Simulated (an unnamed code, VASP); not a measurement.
# Two plane-wave programs on Cu

```xyz
1
Lattice="0.0000 1.7592 1.7592 1.7592 0.0000 1.7592 1.7592 1.7592 0.0000" Properties=species:S:1:pos:R:3 pbc="T T T"
Cu    0.0000    0.0000    0.0000
```

Alike in both runs: task relaxation of cell and atoms; functional LDA; k mesh 20 × 20 × 20; occupations fermi-dirac, width 0.15 eV; no spin polarisation.

```csv
,VASP,unnamed code
version,VASP 6.6.1,unnamed code
potentials or method,"VASP PAW LDA potentials, release 64 (Cu), cutoff 600 eV","scalar-relativistic, plane waves, PAW"
valence electrons in the cell,11,19
```

VASP gave:

- gap on the k mesh at the Fermi level, each at its own relaxed structure (eV): none
- relaxed volume (Å³/atom): 10.94
- relaxed cell length with the largest relative difference (Å): 2.492

Problem. What did the unnamed code give for the same quantities?

Solution. gap on the k mesh at the Fermi level, each at its own relaxed structure (eV): none; relaxed volume (Å³/atom): 10.89; relaxed cell length with the largest relative difference (Å): 2.488.

LDA's correlation is that of Perdew and Zunger in VASP and of Perdew and Wang (1992) in the unnamed code. A gap of «none» marks a metal or a gap that the smearing closes. VASP's potentials hold 11 valence electrons a cell and the unnamed code's 19, so a difference there can come from the potentials and not from the codes.

Time and hardware:

|  | VASP | unnamed code |
| --- | --- | --- |
| wall time | not given | 1.7 s |
| run on | 1 core | 4 threads |
| processor | Intel Xeon 6975P-C | Arm Neoverse V2 |
| launch command | `mpirun -np 1 vasp_std > vasp.out` | `dft run input.yaml --threads 4 --pin off --max-ram 10240MiB --backend cpu --events-out ev --progress --plain --runs-dir out` |

Each run was timed once on a shared host, so it is rough. The unnamed code's time covers its whole relaxation, of 2 steps. The unnamed code was a development build.
